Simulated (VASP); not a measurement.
Set up this calculation in VASP 6.6.1, as the native input.

```yaml
Task: single point
Functional: r2SCAN
Potentials_or_basis: VASP PAW PBE potentials, release 64 (Si)
Cutoff: 550 eV
k_mesh: 12 × 12 × 12
Occupations: gaussian, width 0.01 eV
Spin: no spin polarisation
Dipole_correction: no
Further_INCAR_settings: ALGO = Normal; EDIFF = 1e-06; NBANDS = 11
```

Crystal: Si.

```
Si
1.0
     0.00000    2.60174    2.60174
     2.60174    0.00000    2.60174
     2.60174    2.60174    0.00000
Si
2
Direct
  0.00000 0.00000 0.00000
  0.25000 0.25000 0.25000
```

These files were run (other wordings do the same):

POSCAR

```
Si
1.0
    0.0000000000      2.6017409824      2.6017409824
    2.6017409824      0.0000000000      2.6017409824
    2.6017409824      2.6017409824      0.0000000000
Si
2
Direct
    0.0000000000      0.0000000000      0.0000000000
    0.2500000000      0.2500000000      0.2500000000
```

INCAR.step1

```
SYSTEM = Si
ALGO = Normal
EDIFF = 1E-5
ENCUT = 550
GGA = PE
GGA_COMPAT = .FALSE.
ISMEAR = 0
LASPH = .TRUE.
LCHARG = .FALSE.
LREAL = .FALSE.
LWAVE = .TRUE.
NBANDS = 11
NELM = 120
PREC = Accurate
SIGMA = 0.01
```

INCAR.step2

```
SYSTEM = Si
ALGO = Normal
EDIFF = 1E-6
ENCUT = 550
GGA_COMPAT = .FALSE.
ISIF = 2
ISMEAR = 0
ISTART = 1
LASPH = .TRUE.
LCHARG = .FALSE.
LMIXTAU = .TRUE.
LREAL = .FALSE.
LWAVE = .FALSE.
METAGGA = R2SCAN
NBANDS = 11
NELM = 120
PREC = Accurate
SIGMA = 0.01
```

KPOINTS

```
k-points
0
G
  12 12 12
  0 0 0
```

Potentials or basis: VASP PAW PBE potentials, release 64 (Si).

Run with:

```console
$ cat potpaw_PBE.64/Si/POTCAR > POTCAR
$ cp INCAR.step1 INCAR
$ mpirun -np 1 vasp_std > vasp.out
$ cp INCAR.step2 INCAR
$ mpirun -np 1 vasp_std > vasp.out
```

Results of the run:

```yaml
Pressure: 17.1 GPa
Band_gap_on_the_k_mesh: 0.52 eV (least direct gap 2.81 eV)
```

Caveat: the cell stands under pressure; the PAW data sets were made with another functional, which shifts forces and pressure a little.

Run time: 58 s on 1 thread of Intel(R) Xeon(R) Processor (Emerald Rapids) (shared host), peak memory 0.17 GiB.
